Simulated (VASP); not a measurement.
# Ni (Im-3m) in VASP: further runs

The runs below take Ni through single point, with PBE.

Program: VASP 6.6.1. These are calculated values, not measurements. Logs are shortened: lines on timing, memory, paths and dates and some standing lists are left out, and cuts for length are marked.

## (1) The cell of the first run

It takes space group Im-3m (No. 229, cubic). The conventional cell has a = 2.802 Å, b = 2.802 Å, c = 2.802 Å, α = 90.00°, β = 90.00°, γ = 90.00°. Within 3.2 Å of Ni (site symmetry m-3m) lie 14 Ni at 2.43 to 2.80 Å.

This isn't the form of Ni at room conditions, which is fcc.

## (2) Single point, PBE, collinear spin, ferromagnetic start

Input file INCAR:

```
ALGO     = Normal         # electronic algorithm
EDIFF    = 1E-6           # SCF threshold, eV
ENCUT    = 520            # plane-wave cutoff, eV
GGA      = PE             # functional
ISIF     = 2              # what is computed and relaxed
ISMEAR   = -1             # smearing method
ISPIN    = 2              # spin polarisation
LASPH    = True           # aspherical terms in the spheres
LCHARG   = False          # write CHGCAR
LMAXMIX  = 4              # l up to which the mixer works
LORBIT   = 11             # projections on sites
LREAL    = False          # projectors in reciprocal space
LWAVE    = False          # write WAVECAR
MAGMOM   = 1.5            # initial moments
NBANDS   = 15             # bands
NELM     = 150            # most SCF steps
PREC     = Accurate       # precision mode
SIGMA    = 0.01           # smearing width, eV
```

Input file KPOINTS:

```
k-points
0
Gamma
  18 18 18
```

Input file POSCAR:

```
Ni
1.0
   -1.4009198426      1.4009198426      1.4009198426
    1.4009198426     -1.4009198426      1.4009198426
    1.4009198426      1.4009198426     -1.4009198426
Ni
1
Direct
    0.0000000000      0.0000000000      0.0000000000
```

Potentials or basis: VASP PAW PBE potentials, release 64 (Ni).

Launch:

```console
cat potpaw_PBE.64/Ni/POTCAR > POTCAR
mpirun -np 1 vasp_std > vasp.out
```

OUTCAR:

```text
EDIFF = 1E-6
   ENCUT = 520
   GGA = PE
   ISIF = 2
   ISMEAR = -1
   ISPIN = 2
   LASPH = True
   LORBIT = 11
   LREAL = False
   NELM = 150
   PREC = Accurate

 ion  position               nearest neighbor table
   1  0.000  0.000  0.000-

  LATTYP: Found a body centered cubic cell.
 ALAT       =     2.8018396852

  Lattice vectors:

 A1 = (  -1.4009198426,   1.4009198426,   1.4009198426)
 A2 = (   1.4009198426,  -1.4009198426,   1.4009198426)
 A3 = (   1.4009198426,   1.4009198426,  -1.4009198426)

Analysis of symmetry for initial positions (statically):
=====================================================================
 Subroutine PRICEL returns:
 Original cell was already a primitive cell.

 Routine SETGRP: Setting up the symmetry group for a
 body centered cubic supercell.

 Subroutine GETGRP returns: Found 48 space group operations
 (whereof 48 operations were pure point group operations)
 out of a pool of 48 trial point group operations.

The static configuration has the point symmetry O_h .

Analysis of symmetry for dynamics (positions and initial velocities):
=====================================================================
 Subroutine PRICEL returns:
 Original cell was already a primitive cell.

 Routine SETGRP: Setting up the symmetry group for a
 body centered cubic supercell.

 Subroutine GETGRP returns: Found 48 space group operations
 (whereof 48 operations were pure point group operations)
 out of a pool of 48 trial point group operations.

The dynamic configuration has the point symmetry O_h .

Analysis of structural, dynamic, and magnetic symmetry:
=====================================================================
 Subroutine PRICEL returns:
 Original cell was already a primitive cell.

 Routine SETGRP: Setting up the symmetry group for a
 body centered cubic supercell.

 Subroutine GETGRP returns: Found 48 space group operations
 (whereof 48 operations were pure point group operations)
 out of a pool of 48 trial point group operations.

The overall configuration has the point symmetry O_h .

 Subroutine INISYM returns: Found 48 space group operations
 (whereof 48 operations are pure point group operations),
 and found     1 'primitive' translations

----------------------------------------------------------------------------------------

                                     Primitive cell

  volume of cell :      10.9976

  direct lattice vectors                    reciprocal lattice vectors
    -1.400919843  1.400919843  1.400919843     0.000000000  0.356908357  0.356908357
     1.400919843 -1.400919843  1.400919843     0.356908357  0.000000000  0.356908357
     1.400919843  1.400919843 -1.400919843     0.356908357  0.356908357  0.000000000

  length of vectors
     2.426464345  2.426464345  2.426464345     0.504744640  0.504744640  0.504744640

  position of ions in fractional coordinates (direct lattice)
     0.000000000  0.000000000  0.000000000

  ion indices of the primitive-cell ions
   primitive index   ion index
                 1           1

----------------------------------------------------------------------------------------

 KPOINTS: k-points

Automatic generation of k-mesh.
 Grid dimensions read from file:
 generate k-points for:   18   18   18

 Generating k-lattice:

  Cartesian coordinates                     Fractional coordinates (reciprocal lattice)
     0.000000000  0.019828242  0.019828242     0.055555556  0.000000000  0.000000000
     0.019828242  0.000000000  0.019828242     0.000000000  0.055555556  0.000000000
     0.019828242  0.019828242  0.000000000     0.000000000  0.000000000  0.055555556

  Length of vectors
     0.028041369  0.028041369  0.028041369

  Shift w.r.t. Gamma in fractional coordinates (k-lattice)
     0.000000000  0.000000000  0.000000000

 Subroutine IBZKPT returns following result:
 ===========================================

 Found    195 irreducible k-points:

 Following reciprocal coordinates:
            Coordinates               Weight
  0.000000  0.000000  0.000000      1.000000
  0.055556  0.000000  0.000000     12.000000
  0.111111  0.000000  0.000000     12.000000
  0.166667  0.000000  0.000000     12.000000
  0.222222  0.000000  0.000000     12.000000
  0.277778  0.000000  0.000000     12.000000
[... 16 lines left out ...]
  0.333333  0.111111  0.000000     48.000000
  0.388889  0.111111 -0.000000     48.000000
 [... further k-points ...]
   k-points           NKPTS =    195   k-points in BZ     NKDIM =    195   number of bands    NBANDS=     15
   number of dos      NEDOS =    301   number of ions     NIONS =      1
   total plane-waves  NPLWV =   5832
   dimension x,y,z NGX =    18 NGY =   18 NGZ =   18
   dimension x,y,z NGXF=    36 NGYF=   36 NGZF=   36
   ions per type =               1
   NGX,Y,Z   is equivalent  to a cutoff of  12.33, 12.33, 12.33 a.u.
   NGXF,Y,Z  is equivalent  to a cutoff of  24.66, 24.66, 24.66 a.u.
 SYSTEM =  unknown system
   PREC   = accura    normal or accurate (medium, high low for compatibility)
   ISTART =      0    job   : 0-new  1-cont  2-samecut
   ICHARG =      2    charge: 1-file 2-atom 10-const
   ISPIN  =      2    spin polarized calculation?
   LNONCOLLINEAR =      F non collinear calculations
   LSORBIT =      F    spin-orbit coupling
   LASPH  =      T    aspherical Exc in radial PAW
   ENCUT  =  520.0 eV  38.22 Ry    6.18 a.u.   4.51  4.51  4.51*2*pi/ulx,y,z
   NELM   =    150;   NELMIN=  2; NELMDL= -5     # of ELM steps
   EDIFF  = 0.1E-05   stopping-criterion for ELM
   LREAL  =      F    real-space projection
   EDIFFG = 0.1E-04   stopping-criterion for IOM
   NSW    =      0    number of steps for IOM
   IBRION =     -1    ionic relax: 0-MD 1-quasi-New 2-CG
   NFREE  =      0    steps in history (QN), initial steepest desc. (CG)
   ISIF   =      2    stress and relaxation
   ISYM   =      2    0-nonsym 1-usesym 2-fastsym
   POTIM  = 0.5000    time-step for ionic-motion
   TEBEG  =    0.0;   TEEND  =   0.0 temperature during run
   PSTRESS=    0.0 pullay stress
   NELECT =      10.0000    total number of electrons
   NUPDOWN=      -1.0000    fix difference up-down
   EMIN   =  10.00;   EMAX   =-10.00  energy-range for DOS
   EFERMI =   0.00;   METHOD = LEGACY
   ISMEAR =    -1;   SIGMA  =   0.01  broadening in eV -4-tet -1-fermi 0-gaus
   EFERMI_NEDOS =   21; number of points for ismear=-14 and -15
   IALGO  =     38    algorithm
   IMIX   =      4    mixing-type and parameters
     AMIX     =   0.40;   BMIX     =  1.00
     AMIX_MAG =   1.60;   BMIX_MAG =  1.00
  volume/ion in A,a.u.               =      11.00        74.22
  Fermi-wavevector in a.u.,A,eV,Ry     =   1.586018  2.997140 34.224833  2.515454
  Thomas-Fermi vector in A             =   2.685394
   LORBIT       =     11    0 simple, 1 ext, 2 COOP (PROOUT), +10 PAW based schemes
   GGA     = PE    functional components
   LHFCALC =     F    Hartree Fock is set to
   AEXX    =    0.0000 exact exchange contribution
   IVDW    =     0    specifies the selected vdW correction
   LEPSILON=     F    determine dielectric tensor
   LRPA    =     F    only Hartree local field effects (RPA)
 spin polarized calculation
  energy-cutoff  :      520.00
  volume of cell :       11.00
 maximum number of plane-waves:       321
   NGX =  9   NGY =  9   NGZ =  9

 number of electron      10.0000000 magnetization       1.5000000

 number of electron       9.9999984 magnetization       0.5651410

 Free energy of the ion-electron system (eV)
  ---------------------------------------------------
  ext. energy  EPLUGINS =         0.00000000
  ---------------------------------------------------
  free energy    TOTEN  =        -5.37604466 eV

  energy without entropy =       -5.37553944  energy(sigma->0) =       -5.37579205

 E-fermi :   9.0945     XC(G=0): -13.1864

 val. band max:        9.0943542087   @ k =  -0.2778   0.3889   0.1667
 cond. band min:       9.1008248436   @ k =   0.5000   0.5000   0.3889
 fundamental gap:      0.0064706348
 Fermi energy:         9.0944983105

 spin component 1

 k-point     1 :       0.0000    0.0000    0.0000
  band No.  band energies     occupation
      1       0.2864      1.00000
      2       6.8280      1.00000
      3       6.8280      1.00000
      4       6.8280      1.00000
      5       8.2329      1.00000
      6       8.2329      1.00000
      7      35.4458      0.00000
      8      35.4458      0.00000
      9      35.4458      0.00000
     10      40.2711      0.00000
     11      40.2711      0.00000
     12      41.1481      0.00000
     13      41.1481      0.00000
     14      41.1481      0.00000
     15      41.9832      0.00000
[... 397 lines left out ...]
 k-point    24 :       0.3889    0.1111   -0.0000
  band No.  band energies     occupation
      1       4.7497      1.00000
      2       5.9894      1.00000
      3       7.5352      1.00000
      4       8.1184      1.00000
      5       8.5444      1.00000
      6      10.3719      0.00000
      7      16.4615      0.00000
      8      25.2716      0.00000
      9      28.6186      0.00000
     10      34.4622      0.00000
     11      39.1104      0.00000
     12      42.7594      0.00000
     13      48.1931      0.00000
     14      51.8308      0.00000
     15      55.0768      0.00000

 [... further k-points ...]

 spin component 2

 k-point     1 :       0.0000    0.0000    0.0000
  band No.  band energies     occupation
      1       0.2713      1.00000
      2       7.5209      1.00000
      3       7.5209      1.00000
      4       7.5209      1.00000
      5       8.7161      1.00000
      6       8.7161      1.00000
      7      35.3418      0.00000
      8      35.3418      0.00000
      9      35.3418      0.00000
     10      40.1927      0.00000
     11      40.1927      0.00000
     12      41.3302      0.00000
     13      41.3302      0.00000
     14      41.3302      0.00000
     15      42.1404      0.00000
[... 397 lines left out ...]
 k-point    24 :       0.3889    0.1111   -0.0000
  band No.  band energies     occupation
      1       5.1041      1.00000
      2       6.6124      1.00000
      3       7.8749      1.00000
      4       8.6834      1.00000
      5       9.1103      0.17107
      6      10.7844      0.00000
      7      16.7465      0.00000
      8      25.3426      0.00000
      9      28.6677      0.00000
     10      34.5229      0.00000
     11      39.1845      0.00000
     12      42.7423      0.00000
     13      48.2982      0.00000
     14      51.8789      0.00000
     15      56.1557      0.00000

 [... further k-points ...]
[... 5 lines left out ...]
  --------------------------------------------------------------------------------------
  -------------------------------------------------------------------------------------
  Total       -0.0157630     -0.0157630     -0.0157630      0.0000000      0.0000000      0.0000000
  in kB       -2.2964097     -2.2964097     -2.2964097      0.0000000      0.0000000      0.0000000
  external PRESSURE =      -2.2964097 kB  Pullay stress =       0.0000000 kB

 VOLUME and BASIS-vectors are now :
 -----------------------------------------------------------------------------
  energy-cutoff  :      520.00
  volume of cell :       11.00
      direct lattice vectors                 reciprocal lattice vectors
    -1.400919843  1.400919843  1.400919843     0.000000000  0.356908357  0.356908357
     1.400919843 -1.400919843  1.400919843     0.356908357  0.000000000  0.356908357
     1.400919843  1.400919843 -1.400919843     0.356908357  0.356908357  0.000000000

 POSITION                                       TOTAL-FORCE (eV/Angst)
 -----------------------------------------------------------------------------------
      0.00000      0.00000      0.00000         0.000000     -0.000000      0.000000
 -----------------------------------------------------------------------------------
    total drift:                                0.000000     -0.000000      0.000000

  FREE ENERGIE OF THE ION-ELECTRON SYSTEM (eV)
  ---------------------------------------------------
  free  energy   TOTEN  =        -5.3760446569 eV

  energy  without entropy=       -5.3755394434  energy(sigma->0) =       -5.37579205

 total charge

# of ion       s       p       d       tot
------------------------------------------
    1        0.487   0.479   8.330   9.296

 magnetization (x)

# of ion       s       p       d       tot
------------------------------------------
    1       -0.004  -0.017   0.596   0.575
```

Run time: 44 s. Hardware: 1 thread of AMD EPYC 7R13 (Zen 3), shared host; peak memory 0.13 GiB.

Results:

| Quantity | Value |
| --- | --- |
| Free energy | -5.3760 eV |
| Pressure | -0.2 GPa |
| Net moment | 0.57 μB per cell |
| Site moments | Ni +0.57 μB |
| Valence electrons inside the program's atomic spheres | Ni 9.30 |

## (3) Single point, PBE, collinear spin, ferromagnetic start

Input file INCAR:

```
ALGO = Normal
EDIFF = 1E-6
ENCUT = 520
GGA = PE
ISIF = 2
ISMEAR = 0
ISPIN = 2
LASPH = True
LCHARG = False
LMAXMIX = 4
LORBIT = 11
LREAL = False
LWAVE = False
MAGMOM = 1.5
NBANDS = 15
NELM = 150
PREC = Accurate
SIGMA = 0.2
```

KPOINTS is that of step 2.

POSCAR is that of step 2.

Potentials or basis: VASP PAW PBE potentials, release 64 (Ni).

Launch:

```console
cat potpaw_PBE.64/Ni/POTCAR > POTCAR
mpirun -np 1 vasp_std > vasp.out
```

Wall time 46 s (1 thread of AMD EPYC 7R13 (Zen 3), shared host); peak memory 0.13 GiB.

Results (log left out):

```
Free energy                                           : -5.3922 eV
Pressure                                              : 0.1 GPa
Net moment                                            : 0.56 μB per cell
Site moments                                          : Ni +0.56 μB
Valence electrons inside the program's atomic spheres : Ni 9.29
```

Levels at points of the mesh, in eV from the Fermi level:
Spin up:
```
           k point  band 3  band 4  band 5  band 6  band 7  band 8
(0.00, 0.00, 0.00)   -2.27   -2.27   -0.89   -0.89   26.34   26.34
(0.50, 0.00, 0.00)   -0.97   -0.74   -0.07    0.29    6.39   19.00
(0.50, 0.50, 0.50)   -0.29   -0.29   -0.29    9.71    9.71    9.71
```
Spin down:
```
           k point  band 1  band 2  band 3  band 4  band 5  band 6  band 7  band 8  band 9  band 10
(0.00, 0.00, 0.00)   -8.84   -1.61   -1.61   -1.61   -0.39   -0.39   26.23   26.23   26.23    31.09
(0.50, 0.00, 0.00)   -4.19   -2.57   -0.40   -0.23    0.25    0.69    6.74   18.94   19.98    23.75
(0.50, 0.50, 0.50)   -3.79   -3.79    0.46    0.46    0.46    9.74    9.74    9.74   15.66    15.66
```

(Continued in part 2 of 2.)
